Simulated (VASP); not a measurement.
Write the native input for VASP 6.6.1 that does the following.

```
Task                   : single point
Functional             : LDA
Potentials or basis    : VASP PAW LDA potentials, release 64 (B, N)
Cutoff                 : 600 eV
k mesh                 : 12 × 12 × 12
Occupations            : gaussian, width 0.01 eV
Spin                   : no spin polarisation
Dipole correction      : no
Further INCAR settings : ALGO = Normal; EDIFF = 1e-06; NBANDS = 11
```

The structure of BN lies in POSCAR:

```
BN
1.0
    0.0000000000      1.7902747013      1.7902747013
    1.7902747013      0.0000000000      1.7902747013
    1.7902747013      1.7902747013      0.0000000000
B N
1 1
Direct
    0.0000000000      0.0000000000      0.0000000000
    0.7500000000      0.7500000000      0.7500000000
```

One way to write it, as run:

INCAR

```
SYSTEM = BN
PREC = Accurate ; ENCUT = 600
EDIFF = 1E-6 ; ISMEAR = 0
SIGMA = 0.01 ; LREAL = .FALSE.
LASPH = .TRUE. ; NELM = 120
ALGO = Normal ; ISIF = 2
LWAVE = .FALSE. ; LCHARG = .FALSE.
NBANDS = 11 ; GGA_COMPAT = .FALSE.
```

KPOINTS

```
regular mesh
0
G
  12 12 12
  0 0 0
```

Potentials or basis: VASP PAW LDA potentials, release 64 (B, N).

Run with:

```bash
$ cat potpaw_LDA.64/B/POTCAR potpaw_LDA.64/N/POTCAR > POTCAR
$ mpirun -np 1 vasp_std > vasp.out
```

It gave:

| Property | Result |
| --- | --- |
| Pressure | 0.8 GPa |
| Band gap on the k mesh | 4.38 eV (least direct gap 8.82 eV) |

Wall time 6.9 s on 1 thread of Intel(R) Xeon(R) Processor (Emerald Rapids), on a shared host, peak memory 0.12 GiB.
